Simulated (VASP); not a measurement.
Mg: relaxation of shape and atoms at fixed volume with PBE+D3(BJ)

The system is Mg.

```
Mg
1.0
     3.18195    0.00000    0.00000
    -1.59098    2.75565    0.00000
     0.00000    0.00000    5.09869
Mg
2
Direct
  0.33333 0.66667 0.25000
  0.66667 0.33333 0.75000
```

```yaml
Program: VASP 6.6.1
Task: relaxation of shape and atoms at fixed volume
Functional: PBE
Dispersion: D3(BJ)
Potentials_or_basis: VASP PAW PBE potentials, release 64 (Mg)
Cutoff: 600 eV
k_mesh: 15 × 15 × 8
Occupations: gaussian, width 0.1 eV
Spin: no spin polarisation
Dipole_correction: no
Further_INCAR_settings: ALGO = Normal; EDIFF = 1e-07; IBRION = 2; EDIFFG = -0.01; NSW = 50; ISIF = 4
```

```json
{
 "Pressure after relaxing": "-1.2 GPa",
 "Band gap on the k mesh": "zero (bands 2 and 3 overlap by 2.01 eV)",
 "Dispersion energy per atom": "-0.291 eV"
}
```

Final structure:
```
Mg
1.0
     3.18195    0.00000    0.00000
    -1.59098    2.75565    0.00000
     0.00000    0.00000    5.09869
Mg
2
Cartesian
  0.0000 1.8371 1.2747
  1.5910 0.9186 3.8240
```

Levels at points of the mesh, in eV from the Fermi level:
```tsv
k point	band 1	band 2	band 3	band 4	band 5	band 6
(0.00, 0.00, 0.00)	-7.04	-1.66	-1.11	10.96	10.96	11.09
(0.00, 0.00, 0.50)	-5.60	-5.60	5.32	5.32	11.72	11.72
```

It took 53 s on 1 thread of Intel Xeon 8481C (shared host), peak memory 0.21 GiB.
